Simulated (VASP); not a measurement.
A run of VASP 6.6.1:

The input INCAR:

```
SYSTEM = PtSO
PREC = Accurate
ENCUT = 520
EDIFF = 1E-7
ISMEAR = 0
SIGMA = 0.01
LREAL = .FALSE.
LASPH = .TRUE.
NELM = 150
ALGO = Normal
ISIF = 2
LWAVE = .FALSE.
LCHARG = .FALSE.
MAGMOM = 0 0 0 0 0 0 0 0 0
LORBIT = 11
LSORBIT = .TRUE.
GGA_COMPAT = .FALSE.
LORBMOM = .TRUE.
LMAXMIX = 4
LDIPOL = .TRUE.
IDIPOL = 3
DIPOL = 0.5 0.5 0.309
GGA = PE
NBANDS = 35
```

Contents of KPOINTS:

```
Automatic mesh
0
G
  9 9 1
  0 0 0
```

Contents of POSCAR:

```
PtSO
1.0
    3.3429149168      0.0000000000      0.0000000000
   -1.6714574584      2.8950492407      0.0000000000
    0.0000000000      0.0000000000     29.1078253048
Pt O S
1 1 1
Direct
    0.0000000000      0.0000000000      0.3119033094
    0.3333333333      0.6666666667      0.3450409456
    0.6666666667      0.3333333333      0.2706413587
```

Potentials or basis: VASP PAW PBE potentials, release 64 (Pt, O, S).

Launch:

```bash
$ cat potpaw_PBE.64/Pt/POTCAR potpaw_PBE.64/O/POTCAR potpaw_PBE.64/S/POTCAR > POTCAR
$ mpirun -np 1 vasp_ncl > vasp.out
```

Hardware: 1 thread of AMD EPYC 9R45 96-Core Processor (Zen 5), with other jobs on the host.

How long does it take, and how much memory?

Run time: 10 min on 1 thread of AMD EPYC 9R45 96-Core Processor (Zen 5), on a shared host, peak memory 1.2 GiB. Counts: scf iterations 30, k points 19.
